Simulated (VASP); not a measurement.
# Cs2Rb3 (Pm-3m) in VASP: further runs

Cs2Rb3 is run at these levels: PBE; tasks: relaxation of cell and atoms, single point.

All numbers are computed with VASP 6.6.1; they aren't measurements. Logs are shortened: lines on timing, memory, paths and dates and some standing lists are left out, and cuts for length are marked.

### Step 1. The cell of the first run

It takes space group Pm-3m (No. 221, cubic). Conventional cell: a = 5.253 Å, b = 5.253 Å, c = 5.253 Å, α = 90.00°, β = 90.00°, γ = 90.00°. Within 4.9 Å of Cs (site symmetry m-3m) lie 12 Rb at 3.71 Å and 8 Cs at 4.55 Å. Within 3.5 Å of Cs (site symmetry m-3m) lie 6 Rb at 2.63 Å. Rb (site symmetry 4/mmm) has 2 Cs at 2.63 Å within 3.5 Å.

The cell was generated, and may not be a known phase.

### Step 2. Relaxation of cell and atoms, PBE

INCAR reads:

```
SYSTEM = Cs2Rb3
ALGO = Normal
EDIFF = 1E-6
EDIFFG = -0.04
ENCUT = 600
GGA = PE
IBRION = 2
ISIF = 3
ISMEAR = 0
LASPH = .TRUE.
LCHARG = .FALSE.
LREAL = .FALSE.
LWAVE = .FALSE.
NELM = 60
NSW = 90
PREC = Accurate
SIGMA = 0.1
```

KPOINTS reads:

```
k-points
0
G
  4 4 4
  0 0 0
```

POSCAR reads:

```
Cs2Rb3
1.0
    5.2533096300      0.0000000000      0.0000000000
    0.0000000000      5.2533096300      0.0000000000
    0.0000000000      0.0000000000      5.2533096300
Cs Rb
2 3
Direct
    0.0000000000      0.0000000000      0.0000000000
    0.5000000000      0.5000000000      0.5000000000
    0.0000000000      0.5000000000      0.5000000000
    0.5000000000      0.0000000000      0.5000000000
    0.5000000000      0.5000000000      0.0000000000
```

Potentials or basis: VASP PAW PBE potentials, release 64 (Cs_sv, Rb_sv).

Command:

```console
> cat potpaw_PBE.64/Cs_sv/POTCAR potpaw_PBE.64/Rb_sv/POTCAR > POTCAR
> mpirun -np 1 vasp_std > vasp.out
```

OUTCAR:

```text
SYSTEM = Cs2Rb3
   EDIFF = 1E-6
   EDIFFG = -0.04
   ENCUT = 600
   GGA = PE
   IBRION = 2
   ISIF = 3
   ISMEAR = 0
   LASPH = .TRUE.
   LREAL = .FALSE.
   NELM = 60
   NSW = 90
   PREC = Accurate

 ion  position               nearest neighbor table
   1  0.000  0.000  0.000-   3 3.71   4 3.71   5 3.71   3 3.71   4 3.71   3 3.71   5 3.71   3 3.71
                             4 3.71   5 3.71   4 3.71   5 3.71
   2  0.500  0.500  0.500-   3 2.63   4 2.63   5 2.63   5 2.63   4 2.63   3 2.63
   3  0.000  0.500  0.500-   2 2.63   2 2.63   4 3.71   5 3.71   1 3.71   5 3.71   1 3.71   4 3.71
                             1 3.71   1 3.71   4 3.71   5 3.71   5 3.71   4 3.71
   4  0.500  0.000  0.500-   2 2.63   2 2.63   3 3.71   5 3.71   1 3.71   5 3.71   1 3.71   3 3.71
                             5 3.71   5 3.71   1 3.71   3 3.71   1 3.71   3 3.71
   5  0.500  0.500  0.000-   2 2.63   2 2.63   3 3.71   4 3.71   1 3.71   3 3.71   4 3.71   1 3.71
                             4 3.71   4 3.71   1 3.71   3 3.71   3 3.71   1 3.71

  LATTYP: Found a simple cubic cell.
 ALAT       =     5.2533096300

  Lattice vectors:

 A1 = (   5.2533096300,   0.0000000000,   0.0000000000)
 A2 = (   0.0000000000,   5.2533096300,   0.0000000000)
 A3 = (   0.0000000000,   0.0000000000,   5.2533096300)

Analysis of symmetry for initial positions (statically):
=====================================================================
 Subroutine PRICEL returns:
 Original cell was already a primitive cell.

 Routine SETGRP: Setting up the symmetry group for a
 simple cubic supercell.

 Subroutine GETGRP returns: Found 48 space group operations
 (whereof 48 operations were pure point group operations)
 out of a pool of 48 trial point group operations.

The static configuration has the point symmetry O_h .

Analysis of symmetry for dynamics (positions and initial velocities):
=====================================================================
 Subroutine PRICEL returns:
 Original cell was already a primitive cell.

 Routine SETGRP: Setting up the symmetry group for a
 simple cubic supercell.

 Subroutine GETGRP returns: Found 48 space group operations
 (whereof 48 operations were pure point group operations)
 out of a pool of 48 trial point group operations.

The dynamic configuration has the point symmetry O_h .

 Subroutine INISYM returns: Found 48 space group operations
 (whereof 48 operations are pure point group operations),
 and found     1 'primitive' translations

----------------------------------------------------------------------------------------

                                     Primitive cell

  volume of cell :     144.9770

  direct lattice vectors                    reciprocal lattice vectors
     5.253309630  0.000000000  0.000000000     0.190356189  0.000000000  0.000000000
     0.000000000  5.253309630  0.000000000     0.000000000  0.190356189  0.000000000
     0.000000000  0.000000000  5.253309630     0.000000000  0.000000000  0.190356189

  length of vectors
     5.253309630  5.253309630  5.253309630     0.190356189  0.190356189  0.190356189

  position of ions in fractional coordinates (direct lattice)
     0.000000000  0.000000000  0.000000000
     0.500000000  0.500000000  0.500000000
     0.000000000  0.500000000  0.500000000
     0.500000000  0.000000000  0.500000000
     0.500000000  0.500000000  0.000000000

  ion indices of the primitive-cell ions
   primitive index   ion index
                 1           1
                 2           2
                 3           3
                 4           4
                 5           5

----------------------------------------------------------------------------------------

 KPOINTS: k-points

Automatic generation of k-mesh.
 Grid dimensions read from file:
 generate k-points for:    4    4    4

 Generating k-lattice:

  Cartesian coordinates                     Fractional coordinates (reciprocal lattice)
     0.047589047  0.000000000  0.000000000     0.250000000  0.000000000  0.000000000
     0.000000000  0.047589047  0.000000000     0.000000000  0.250000000  0.000000000
     0.000000000  0.000000000  0.047589047     0.000000000  0.000000000  0.250000000

  Length of vectors
     0.047589047  0.047589047  0.047589047

  Shift w.r.t. Gamma in fractional coordinates (k-lattice)
     0.000000000  0.000000000  0.000000000

 Subroutine IBZKPT returns following result:
 ===========================================

 Found     10 irreducible k-points:

 Following reciprocal coordinates:
            Coordinates               Weight
  0.000000  0.000000  0.000000      1.000000
  0.250000  0.000000  0.000000      6.000000
  0.500000  0.000000  0.000000      3.000000
  0.250000  0.250000  0.000000     12.000000
  0.500000  0.250000  0.000000     12.000000
  0.500000  0.500000  0.000000      3.000000
  0.250000  0.250000  0.250000      8.000000
  0.500000  0.250000  0.250000     12.000000
  0.500000  0.500000  0.250000      6.000000
  0.500000  0.500000  0.500000      1.000000
   k-points           NKPTS =     10   k-points in BZ     NKDIM =     10   number of bands    NBANDS=     27
   number of dos      NEDOS =    301   number of ions     NIONS =      5
   total plane-waves  NPLWV =  74088
   dimension x,y,z NGX =    42 NGY =   42 NGZ =   42
   dimension x,y,z NGXF=    84 NGYF=   84 NGZF=   84
   ions per type =               2   3
   NGX,Y,Z   is equivalent  to a cutoff of  13.29, 13.29, 13.29 a.u.
   NGXF,Y,Z  is equivalent  to a cutoff of  26.58, 26.58, 26.58 a.u.
 SYSTEM =  Cs2Rb3
   PREC   = accura    normal or accurate (medium, high low for compatibility)
   ISTART =      0    job   : 0-new  1-cont  2-samecut
   ICHARG =      2    charge: 1-file 2-atom 10-const
   ISPIN  =      1    spin polarized calculation?
   LNONCOLLINEAR =      F non collinear calculations
   LSORBIT =      F    spin-orbit coupling
   LASPH  =      T    aspherical Exc in radial PAW
   ENCUT  =  600.0 eV  44.10 Ry    6.64 a.u.  10.49 10.49 10.49*2*pi/ulx,y,z
   NELM   =     60;   NELMIN=  2; NELMDL= -5     # of ELM steps
   EDIFF  = 0.1E-05   stopping-criterion for ELM
   LREAL  =      F    real-space projection
   EDIFFG = -.4E-01   stopping-criterion for IOM
   NSW    =     90    number of steps for IOM
   IBRION =      2    ionic relax: 0-MD 1-quasi-New 2-CG
   NFREE  =      1    steps in history (QN), initial steepest desc. (CG)
   ISIF   =      3    stress and relaxation
   ISYM   =      2    0-nonsym 1-usesym 2-fastsym
   POTIM  = 0.5000    time-step for ionic-motion
   TEBEG  =    0.0;   TEEND  =   0.0 temperature during run
   PSTRESS=    0.0 pullay stress
   NELECT =      45.0000    total number of electrons
   NUPDOWN=      -1.0000    fix difference up-down
   EMIN   =  10.00;   EMAX   =-10.00  energy-range for DOS
   EFERMI =   0.00;   METHOD = LEGACY
   ISMEAR =     0;   SIGMA  =   0.10  broadening in eV -4-tet -1-fermi 0-gaus
   EFERMI_NEDOS =   21; number of points for ismear=-14 and -15
   IALGO  =     38    algorithm
   IMIX   =      4    mixing-type and parameters
     AMIX     =   0.40;   BMIX     =  1.00
     AMIX_MAG =   1.60;   BMIX_MAG =  1.00
  volume/ion in A,a.u.               =      29.00       195.67
  Fermi-wavevector in a.u.,A,eV,Ry     =   1.108441  2.094650 16.716689  1.228642
  Thomas-Fermi vector in A             =   2.244968
   LORBIT       =      0    0 simple, 1 ext, 2 COOP (PROOUT), +10 PAW based schemes
   GGA     = PE    functional components
   LHFCALC =     F    Hartree Fock is set to
   AEXX    =    0.0000 exact exchange contribution
   IVDW    =     0    specifies the selected vdW correction
   LEPSILON=     F    determine dielectric tensor
   LRPA    =     F    only Hartree local field effects (RPA)
 conjugate gradient relaxation of ions
 non-spin polarized calculation
 Gauss-broadening in eV      SIGMA  =   0.10
  energy-cutoff  :      600.00
  volume of cell :      144.98
 maximum number of plane-waves:      4945
 NGX is ok and might be reduce to    42

--------------------------------------- Ionic step        1  -------------------------------------------

 number of electron      44.9999998 magnetization

 Free energy of the ion-electron system (eV)
  ---------------------------------------------------
  ext. energy  EPLUGINS =         0.00000000
  ---------------------------------------------------
  free energy    TOTEN  =        10.07853340 eV

  energy without entropy =       10.11334344  energy(sigma->0) =       10.09593842

 E-fermi :   5.1463     XC(G=0):  -9.5740

 val. band max:        5.1110721552   @ k =   0.5000   0.5000   0.5000
 cond. band min:       5.1471289192   @ k =   0.5000   0.2500   0.0000
 fundamental gap:      0.0360567640
 Fermi energy:         5.1462548264

 k-point     1 :       0.0000    0.0000    0.0000
  band No.  band energies     occupation
      1     -24.4751      2.00000
      2     -23.8742      2.00000
      3     -23.8742      2.00000
      4     -18.5790      2.00000
      5     -18.4550      2.00000
      6     -11.0403      2.00000
[... 364 lines left out ...]
  energy  without entropy=       -1.1418668674  energy(sigma->0) =       -1.17169622

--------------------------------------- Ionic step        3  -------------------------------------------

 number of electron      44.9999985 magnetization

 E-fermi :   1.0085     XC(G=0):  -6.1567

 val. band max:        0.9412173041   @ k =   0.5000   0.5000   0.5000
 cond. band min:       1.0169148244   @ k =   0.2500   0.2500   0.2500
 fundamental gap:      0.0756975202
 Fermi energy:         1.0084802226

 k-point     1 :       0.0000    0.0000    0.0000
  band No.  band energies     occupation
      1     -28.2097      2.00000
      2     -28.2041      2.00000
      3     -28.2041      2.00000
      4     -23.7655      2.00000
      5     -22.4126      2.00000
      6     -12.6806      2.00000
[... 403 lines left out ...]
  energy  without entropy=       -3.4235121865  energy(sigma->0) =       -3.43926627

--------------------------------------- Ionic step        6  -------------------------------------------

 number of electron      44.9999961 magnetization

 Free energy of the ion-electron system (eV)
  ---------------------------------------------------
  ext. energy  EPLUGINS =         0.00000000
  ---------------------------------------------------
  free energy    TOTEN  =        -3.46027370 eV

  energy without entropy =       -3.42764034  energy(sigma->0) =       -3.44395702

 E-fermi :  -0.2065     XC(G=0):  -4.9368

 val. band max:       -0.2142112817   @ k =   0.2500   0.2500   0.2500
 cond. band min:      -0.1944593975   @ k =   0.2500   0.2500   0.2500
 fundamental gap:      0.0197518842
 Fermi energy:        -0.2065030487

 k-point     1 :       0.0000    0.0000    0.0000
  band No.  band energies     occupation
      1     -29.4212      2.00000
      2     -29.4209      2.00000
      3     -29.4209      2.00000
      4     -24.4535      2.00000
      5     -24.1767      2.00000
      6     -13.5791      2.00000
[... 321 lines left out ...]
  FREE ENERGIE OF THE ION-ELECTRON SYSTEM (eV)
  ---------------------------------------------------
  free  energy   TOTEN  =        -3.4602736990 eV

  energy  without entropy=       -3.4276403376  energy(sigma->0) =       -3.44395702

 reached required accuracy - stopping structural energy minimisation
```

It took 2.7 min on 1 thread of Intel Xeon Platinum 8559C (Emerald Rapids), shared host; peak memory 0.27 GiB.

What came out:

```yaml
Free_energy: -3.4603 eV
Relaxed_volume: 122.63 Å³/atom
Relaxed_cell: a = 8.496 Å, b = 8.496 Å, c = 8.496 Å, α = 90.00°, β = 90.00°, γ = 90.00°
Space_group_after_relaxing_to_0.1_Å: Pm-3m (No. 221)
Energy_gained_by_relaxing: 2707.8 meV/atom
Ionic_steps: 6
Pressure_after_relaxing: 0.0 GPa
Band_gap_on_the_k_mesh: zero (an odd number of electrons rules out a gap without spin polarisation)
```

Step by step:
| step | energy change (eV) | largest force (eV/Å) | pressure (GPa) | volume (Å³) |
| --- | --- | --- | --- | --- |
| 1 | 0.0000 | 0.0000 | 32.68 | 144.98 |
| 2 | -11.2801 | 0.0000 | 3.79 | 307.85 |
| 3 | -12.5586 | 0.0000 | 1.99 | 379.79 |
| 4 | -13.5060 | 0.0000 | 0.20 | 555.60 |
| 5 | -13.5336 | 0.0000 | 0.07 | 589.50 |
| 6 | -13.5388 | 0.0000 | 0.00 | 613.15 |

Final structure:
```cif
data_structure
_symmetry_space_group_name_H-M 'P 1'
_symmetry_Int_Tables_number 1
_cell_length_a 8.4955
_cell_length_b 8.4955
_cell_length_c 8.4955
_cell_angle_alpha 90.000
_cell_angle_beta 90.000
_cell_angle_gamma 90.000
_cell_volume 613.15
loop_
_atom_site_label
_atom_site_type_symbol
_atom_site_fract_x
_atom_site_fract_y
_atom_site_fract_z
_atom_site_occupancy
Cs1 Cs 0.00000 0.00000 0.00000 1
Cs2 Cs 0.50000 0.50000 0.50000 1
Rb1 Rb 0.00000 0.50000 0.50000 1
Rb2 Rb 0.50000 0.00000 0.50000 1
Rb3 Rb 0.50000 0.50000 0.00000 1
```

Caveat: the volume moved by over 15 % at a fixed basis, so the end points are rough; spin-orbit coupling is left out, which moves the levels of the heavy elements.

### Step 3. Single point, PBE

This run uses another cell than the first one, of 123.96 Å³/atom.

INCAR reads:

```
PREC = Accurate
ENCUT = 520
EDIFF = 1E-6
ISMEAR = 0
SIGMA = 0.1
LREAL = False
LASPH = True
NELM = 100
ALGO = Fast
ISIF = 2
LWAVE = False
LCHARG = False
GGA = PE
NBANDS = 30
```

KPOINTS reads:

```
Automatic mesh
0
Gamma
  6 6 6
```

POSCAR: that of step 2 with these lines changed.

```diff
@@ -2,5 +2,5 @@
 1.0
-    5.2533096300      0.0000000000      0.0000000000
-    0.0000000000      5.2533096300      0.0000000000
-    0.0000000000      0.0000000000      5.2533096300
+    8.5262087881      0.0000000000      0.0000000000
+    0.0000000000      8.5262087881      0.0000000000
+    0.0000000000      0.0000000000      8.5262087881
 Cs Rb
```

Potentials or basis: VASP PAW PBE potentials, release 64 (Cs_sv, Rb_sv).

Command:

```console
> cat potpaw_PBE.64/Cs_sv/POTCAR potpaw_PBE.64/Rb_sv/POTCAR > POTCAR
> mpirun -np 1 vasp_std > vasp.out
```

It took 5.8 min on 1 thread of Intel Xeon Platinum 8559C (Emerald Rapids), shared host; peak memory 0.71 GiB.

It converged, with:

```
Free energy            : -3.5826 eV
Pressure               : 0.0 GPa
Band gap on the k mesh : zero (an odd number of electrons rules out a gap without spin polarisation)
```

Levels at points of the mesh, in eV from the Fermi level:
| k point | band 18 | band 19 | band 20 | band 21 | band 22 | band 23 | band 24 | band 25 | band 26 | band 27 |
| --- | --- | --- | --- | --- | --- | --- | --- | --- | --- | --- |
| (0.00, 0.00, 0.00) | -10.85 | -10.85 | -10.85 | -1.66 | 0.24 | 0.24 | 0.54 | 0.82 | 0.82 | 0.82 |
| (0.50, 0.00, 0.00) | -10.85 | -10.85 | -10.85 | -1.20 | -0.82 | 0.60 | 0.73 | 0.73 | 0.95 | 0.95 |
| (0.50, 0.50, 0.00) | -10.85 | -10.85 | -10.85 | -0.77 | -0.34 | -0.34 | -0.25 | 0.79 | 0.79 | 1.30 |
| (0.50, 0.50, 0.50) | -10.85 | -10.85 | -10.85 | -0.11 | -0.11 | -0.11 | -0.07 | 0.28 | 0.28 | 0.28 |

Caveat: spin-orbit coupling is left out, which moves the levels of the heavy elements.
